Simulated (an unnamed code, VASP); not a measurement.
# One calculation of Be3Bi2, two programs

The input INCAR:

```
ALGO = Normal ; EDIFF = 1E-6
EDIFFG = -0.04 ; ENCUT = 600
GGA = PE ; IBRION = 2
ISIF = 3 ; ISMEAR = 0
LASPH = True ; LCHARG = False
LREAL = False ; LWAVE = False
NELM = 60 ; NSW = 90
PREC = Accurate ; SIGMA = 0.1
```

Contents of KPOINTS:

```
k-points
0
Gamma
  6 6 4
```

File POSCAR:

```
Be3Bi2
1.0
    4.2615928800      0.0000000000      0.0000000000
   -2.1307964400      3.6906477000      0.0000000000
    0.0000000000      0.0000000000      5.1453352300
Be Bi
3 2
Direct
    0.3333333300      0.6666666700      0.5000000000
    0.6666666700      0.3333333300      0.5000000000
    0.0000000000      0.0000000000      0.5000000000
    0.3333333300      0.6666666700      0.0000000000
    0.6666666700      0.3333333300      0.0000000000
```

Input for the unnamed code:

```yaml
crystal:
  lattice:
    - [4.26159288, 0.0, 0.0]
    - [-2.13079644, 3.6906477, 0.0]
    - [0.0, 0.0, 5.14533523]
  atoms:
    - { symbol: Be, position: [0.33333333, 0.66666667, 0.5] }
    - { symbol: Be, position: [0.66666667, 0.33333333, 0.5] }
    - { symbol: Be, position: [0.0, 0.0, 0.5] }
    - { symbol: Bi, position: [0.33333333, 0.66666667, 0.0] }
    - { symbol: Bi, position: [0.66666667, 0.33333333, 0.0] }
basis:
  ecutwfc: 420
kpoints:
  mp_grid: { grid: [6, 6, 4] }
hamiltonian:
  xc: pbe
scf:
  occupations: { method: gaussian, width: 0.1 }
  lower_state_search: "off"
output:
  forces: true
  stress: true
  eigenvalues: true
relax:
  adjacent_minimum: "off"
  f_tol: 0.04
  max_steps: 70
  cell: { stress_tol: 0.4 }
```

Alike in both runs: task relaxation of cell and atoms; functional PBE; k mesh 6 × 6 × 4; occupations gaussian, width 0.1 eV; no spin polarisation.

|  | VASP | unnamed code |
| --- | --- | --- |
| version | VASP 6.6.1 | unnamed code |
| potentials or method | VASP PAW PBE potentials, release 64 (Be, Bi_d), cutoff 600 eV | scalar-relativistic, plane waves, PAW |
| valence electrons in the cell | 36 | 36 |

```csv
,VASP,unnamed code,unnamed code less VASP
"gap on the k mesh at the Fermi level, each at its own relaxed structure (eV)",none,none,-
relaxed volume (Å³/atom),23.26,23.26,0.000
relaxed length of the cell vector where the two differ most in proportion (Å),5.418,5.428,+0.0104
```

A gap of «none» marks a metal or a gap that the smearing closes.

Neither program's run includes spin-orbit coupling. Noted on VASP's run: the volume moved by over 15 %.

Time and hardware:

- unnamed code: 23 s of wall time on 1 thread of an Arm Neoverse V2, started by `dft run input.yaml --threads 1 --pin off --max-ram 2560MiB --backend cpu --events-out ev --progress --plain --runs-dir out`.

Each run was timed once on a host shared with other jobs, which can slow it. The unnamed code's time covers its whole relaxation, of 9 steps. The unnamed code was a development build. These times show the scale of the cost.
